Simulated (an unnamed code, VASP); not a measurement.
**Ta: VASP beside the unnamed code**

INCAR

```
SYSTEM = Ta
AGGAC = 1.0
AGGAX = 1.0
ALDAC = 0.0
ALDAX = 1.0
ALGO = Normal
EDIFF = 1E-7
EDIFFG = -0.01
ENCUT = 600
GGA = B5
IBRION = 2
ISIF = 3
ISMEAR = -1
LASPH = .TRUE.
LCHARG = .FALSE.
LREAL = .FALSE.
LWAVE = .FALSE.
NELM = 100
NSW = 80
PREC = Accurate
SIGMA = 0.1
```

Contents of KPOINTS:

```
k-points
0
G
  9 9 9
  0 0 0
```

File POSCAR:

```
Ta
1.0
    0.0000000000      2.8998653517      2.8998653517
    2.8998653517      0.0000000000      2.8998653517
    2.8998653517      2.8998653517      0.0000000000
Ta
2
Direct
    0.1250000000      0.1250000000      0.1250000000
    0.8750000000      0.8750000000      0.8750000000
```

Input for the unnamed code:

```yaml
crystal:
  lattice:
    - [0.0, 2.8998653517, 2.8998653517]
    - [2.8998653517, 0.0, 2.8998653517]
    - [2.8998653517, 2.8998653517, 0.0]
  atoms:
    - { symbol: Ta, position: [0.125, 0.125, 0.125] }
    - { symbol: Ta, position: [0.875, 0.875, 0.875] }
hamiltonian:
  xc: blyp
  pseudopotentials:
    kind: paw
    paw:
      Ta: "pseudopotentials/Ta.paw"
basis:
  ecutwfc: 420
  fft_grid_basis: typed
kpoints:
  mp_grid: { grid: [9, 9, 9], shift: [0, 0, 0] }
magnetization:
  spin_polarized: false
scf:
  occupations: { method: fermi_dirac, width: 0.1 }
relax:
  max_steps: 60
  f_tol: 0.01
  cell: {}
```

Alike in both runs: task relaxation of cell and atoms; functional BLYP; k mesh 9 × 9 × 9; occupations fermi-dirac, width 0.1 eV; no spin polarisation.

```csv
,VASP,unnamed code
version,VASP 6.6.1,unnamed code
potentials or method,"VASP PAW PBE potentials, release 64 (Ta_pv), cutoff 600 eV","plane waves (420 eV) with PAW, scalar-relativistic"
valence electrons in the cell,22,26
```

```tsv
	VASP	unnamed code	unnamed code less VASP
relaxed volume (Å³/atom)	30.00	29.87	-0.131
relaxed cell length with the largest relative difference (Å)	4.394	4.388	-0.0064
```

VASP's potentials were made for PBE, not for BLYP. VASP's potentials hold 22 valence electrons a cell and the unnamed code's 26, so a difference there can come from the potentials and not from the codes.

Neither program's run includes spin-orbit coupling. Noted on VASP's run: the volume moved by over 15 %.

Run times:

- unnamed code: 3.6 s of wall time on 2 threads of an Intel Xeon Platinum 8375C (Ice Lake).

Each time is that of a single run on a host shared with other jobs, which can slow it. The unnamed code's time covers its whole relaxation, of 6 steps. The unnamed code was a development build. These times show the scale of the cost.
